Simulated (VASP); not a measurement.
Write the native input for VASP 6.6.1 that does the following.

- Task: single point
- Functional: PBE
- Potentials or basis: VASP PAW PBE potentials, release 64 (Rb_sv, Nb_sv, Te)
- Cutoff: 520 eV
- k mesh: 12 × 12 × 4
- Occupations: gaussian, width 0.02 eV
- Spin: no spin polarisation
- Dipole correction: no
- k mesh for the DOS: 18 × 18 × 6
- Occupations for the DOS: tetrahedron
- Further INCAR settings: ALGO = Normal; EDIFF = 1e-06; NBANDS = 25

The system is RbNbTe2.

```
Rb Nb Te
1.0
     3.89312    0.00000    0.00000
    -1.94656    3.37154    0.00000
     0.00000    0.00000    9.11565
Rb Nb Te
1 1 2
Cartesian
  0.0000 2.2477 4.5578
  0.0000 2.2477 0.0000
  1.9466 1.1238 1.7409
  1.9466 1.1238 7.3747
```

These files were run (other wordings do the same):

POSCAR

```
RbNbTe2
1.0
    3.8931243777      0.0000000000      0.0000000000
   -1.9465621888      3.3715446112      0.0000000000
    0.0000000000      0.0000000000      9.1156518250
Rb Nb Te
1 1 2
Direct
    0.3333333333      0.6666666667      0.5000000000
    0.3333333333      0.6666666667      0.0000000000
    0.6666666667      0.3333333333      0.1909816560
    0.6666666667      0.3333333333      0.8090183440
```

INCAR.step1

```
SYSTEM = RbNbTe2
PREC = Accurate
ENCUT = 520
EDIFF = 1E-6
ISMEAR = 0
SIGMA = 0.02
LREAL = .FALSE.
LASPH = .TRUE.
NELM = 100
ALGO = Normal
ISIF = 2
LWAVE = .FALSE.
LCHARG = .TRUE.
LMAXMIX = 4
GGA = PE
NBANDS = 25
```

KPOINTS.step1

```
Automatic mesh
0
G
  12 12 4
  0 0 0
```

INCAR.step2

```
SYSTEM = RbNbTe2
PREC = Accurate
ENCUT = 520
EDIFF = 1E-6
ISMEAR = -5
SIGMA = 0.02
LREAL = .FALSE.
LASPH = .TRUE.
NELM = 100
ALGO = Normal
ISIF = 2
LWAVE = .FALSE.
LCHARG = .FALSE.
LMAXMIX = 4
GGA = PE
LORBIT = 10
NBANDS = 25
NEDOS = 1001
ICHARG = 11
```

KPOINTS.step2

```
Automatic mesh
0
G
  18 18 6
  0 0 0
```

Potentials or basis: VASP PAW PBE potentials, release 64 (Rb_sv, Nb_sv, Te).

The run is started by

```sh
$ cat potpaw_PBE.64/Rb_sv/POTCAR potpaw_PBE.64/Nb_sv/POTCAR potpaw_PBE.64/Te/POTCAR > POTCAR
$ cp INCAR.step1 INCAR
$ cp KPOINTS.step1 KPOINTS
$ mpirun -np 1 vasp_std > vasp.out
$ cp INCAR.step2 INCAR
$ cp KPOINTS.step2 KPOINTS
$ mpirun -np 1 vasp_std > vasp.out
```

Results of the run:

```
Valence electrons inside the program's atomic spheres : Rb 7.33; Nb 10.55; Te 3.46
```

It took 9.1 min on 1 thread of Intel(R) Xeon(R) 6975P-C (Granite Rapids), with other jobs on the host, peak memory 0.56 GiB.
